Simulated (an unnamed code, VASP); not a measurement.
# One calculation of SiC, two programs

POSCAR

```
SiC
1.0
    4.3562899640      0.0000000000      0.0000000000
    0.0000000000     -4.3562899640      0.0000000000
    0.0000000000      0.0000000000     -4.3562899640
Si C
4 4
Direct
   -0.0159039074     -0.0159039074     -0.0159039074
    0.5000000000      0.5000000000      0.0000000000
    0.5000000000      0.0000000000      0.5000000000
    0.0000000000      0.5000000000      0.5000000000
    0.7500000000      0.7500000000      0.7500000000
    0.2500000000      0.2500000000      0.7500000000
    0.2500000000      0.7500000000      0.2500000000
    0.7500000000      0.2500000000      0.2500000000
```

Contents of INCAR.step1:

```
SYSTEM = SiC
PREC = Accurate
ENCUT = 520
ISMEAR = 0
SIGMA = 0.05
LREAL = .False.
LASPH = .True.
NELM = 80
NBANDS = 26
GGA = PE
ALGO = Normal
EDIFF = 1E-4
LWAVE = .True.
LCHARG = .False.
```

INCAR.step2

```
SYSTEM = SiC
PREC = Accurate
ENCUT = 520
EDIFF = 1E-6
ISMEAR = 0
SIGMA = 0.05
LREAL = .False.
LASPH = .True.
NELM = 80
ALGO = Normal
ISIF = 2
LWAVE = .False.
LCHARG = .False.
METAGGA = R2SCAN
LMIXTAU = .True.
NBANDS = 26
ISTART = 1
```

Contents of KPOINTS:

```
regular mesh
0
Gamma
  6 6 6
  0 0 0
```

Input for the unnamed code:

```yaml
crystal:
  lattice:
    - [4.356289964, 0.0, 0.0]
    - [0.0, -4.356289964, 0.0]
    - [0.0, 0.0, -4.356289964]
  atoms:
    - { symbol: Si, position: [-0.0159039074, -0.0159039074, -0.0159039074] }
    - { symbol: Si, position: [0.5, 0.5, 0.0] }
    - { symbol: Si, position: [0.5, 0.0, 0.5] }
    - { symbol: Si, position: [0.0, 0.5, 0.5] }
    - { symbol: C, position: [0.75, 0.75, 0.75] }
    - { symbol: C, position: [0.25, 0.25, 0.75] }
    - { symbol: C, position: [0.25, 0.75, 0.25] }
    - { symbol: C, position: [0.75, 0.25, 0.25] }
basis:
  ecutwfc: 500
kpoints:
  mp_grid: { grid: [6, 6, 6] }
hamiltonian:
  xc: r2scan
scf:
  occupations: { method: gaussian, width: 0.05 }
output:
  forces: true
  stress: true
  eigenvalues: true
```

Alike in both runs: task single point; functional r2SCAN; k mesh 6 × 6 × 6; occupations gaussian, width 0.05 eV; no spin polarisation.

|  | VASP | unnamed code |
| --- | --- | --- |
| version | VASP 6.6.1 | unnamed code |
| potentials or method | VASP PAW PBE potentials, release 64 (Si, C) | scalar-relativistic, plane waves, PAW |
| plane-wave cutoff (eV) | 520 | 500 |
| valence electrons in the cell | 32 | 32 |

The unnamed code gave:

| Quantity | Value |
| --- | --- |
| gap on the k mesh at the Fermi level (eV) | 1.44 |
| least direct gap on the mesh (eV) | 1.44 |
| pressure (GPa) | 0.6 |
| traceless stress, the component that is largest in VASP (GPa) | -1.49 |
| rms of the force components (eV/Å) | 0.891 |

Q: Which values does VASP return?

A: gap on the k mesh at the Fermi level (eV): 1.45; least direct gap on the mesh (eV): 1.45; pressure (GPa): 0.4; traceless stress, the component that is largest in VASP (GPa): -1.48; rms of the force components (eV/Å): 0.888.

VASP's potentials were made for PBE, not for r2SCAN. Atom by atom the forces differ by 0.003 eV/Å (rms over components).

How long it took:

- unnamed code: 15 s of wall time on 1 thread of an Intel Xeon Platinum 8259CL (Skylake/Cascade Lake), started by `dft run input.yaml --threads 1 --pin off --max-ram 2560MiB --backend cpu --events-out ev --progress --plain --runs-dir out`.

Each run was timed once on a host shared with other jobs, which can slow it. A run may also have computed things that aren't shown. The unnamed code was a development build. These times show the scale of the cost.
